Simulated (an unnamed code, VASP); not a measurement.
Ta3H: VASP beside the unnamed code

The input INCAR:

```
ALGO = Normal
DIPOL = 0.5 0.5 0.326
EDIFF = 1E-7
ENCUT = 520
GGA = CA
IDIPOL = 3
ISIF = 2
ISMEAR = 0
LASPH = T
LCHARG = F
LDIPOL = T
LREAL = F
LWAVE = F
NBANDS = 44
NELM = 80
PREC = Accurate
SIGMA = 0.1
```

KPOINTS

```
k-points
0
Gamma
  6 6 1
```

POSCAR

```
Ta3H
1.0
    4.6002247492      0.0000000000      0.0000000000
   -2.3001123746      3.9839114959      0.0000000000
    0.0000000000      0.0000000000     22.4017722044
Ta H
6 2
Direct
    0.6666666667      0.3333333333      0.1785573018
    0.3333333333      0.6666666667      0.2204743848
    0.0000000000      0.0000000000      0.2623914678
    0.6666666667      0.3333333333      0.3016814391
    0.3333333333      0.6666666667      0.3385386112
    0.0000000000      0.0000000000      0.3750494438
    0.2049700398      0.6666666667      0.4665600609
    0.4616966269      0.6666666667      0.4665600609
```

Input for the unnamed code:

```yaml
crystal:
  lattice:
    - [4.6002247492, 0.0, 0.0]
    - [-2.3001123746, 3.9839114959, 0.0]
    - [0.0, 0.0, 22.4017722044]
  atoms:
    - { symbol: Ta, position: [0.6666666667, 0.3333333333, 0.1785573018] }
    - { symbol: Ta, position: [0.3333333333, 0.6666666667, 0.2204743848] }
    - { symbol: Ta, position: [0.0, 0.0, 0.2623914678] }
    - { symbol: Ta, position: [0.6666666667, 0.3333333333, 0.3016814391] }
    - { symbol: Ta, position: [0.3333333333, 0.6666666667, 0.3385386112] }
    - { symbol: Ta, position: [0.0, 0.0, 0.3750494438] }
    - { symbol: H, position: [0.2049700398, 0.6666666667, 0.4665600609] }
    - { symbol: H, position: [0.4616966269, 0.6666666667, 0.4665600609] }
basis:
  ecutwfc: 420
kpoints:
  mp_grid: { grid: [6, 6, 1] }
hamiltonian:
  xc: lda
  pseudopotentials: { kind: paw, paw: { folder: soft_1 } }
scf:
  occupations: { method: gaussian, width: 0.1 }
output:
  forces: true
  eigenvalues: true
efield:
  axis: 3
  dipole_correction: true
  ramp_width: 0.04
```

Alike in both runs: task single point; functional LDA; k mesh 6 × 6 × 1; occupations gaussian, width 0.1 eV; no spin polarisation.

```csv
,VASP,unnamed code
version,VASP 6.6.1,unnamed code
potentials or method,"VASP PAW LDA potentials, release 64 (Ta_pv, H), cutoff 520 eV","scalar-relativistic, plane waves, PAW"
valence electrons in the cell,68,80
```

VASP gave:

```
gap on the k mesh at the Fermi level (eV) : none
rms of the force components (eV/Å)        : 1.075
```

**Question.** Estimate the unnamed code's values.

**Answer.** gap on the k mesh at the Fermi level (eV): none; rms of the force components (eV/Å): 1.073.

LDA's correlation is that of Perdew and Zunger in VASP and of Perdew and Wang (1992) in the unnamed code. Atom by atom the forces differ by 0.025 eV/Å (rms over components). A gap of «none» marks a metal or a gap that the smearing closes. VASP's potentials hold 68 valence electrons a cell and the unnamed code's 80, so a difference there can come from the potentials and not from the codes. The unnamed code's warnings: vacuum below fermi.

Neither program's run includes spin-orbit coupling.

How long it took:

- unnamed code: 39 s of wall time on 1 thread of an Arm Neoverse V2, started by `dft run input.yaml --threads 1 --pin off --max-ram 3072MiB --backend cpu --events-out ev --progress --plain --runs-dir out`.

Each time is that of a single run on a shared host, so it is rough. A run may also have computed things that aren't shown. The unnamed code was a development build.
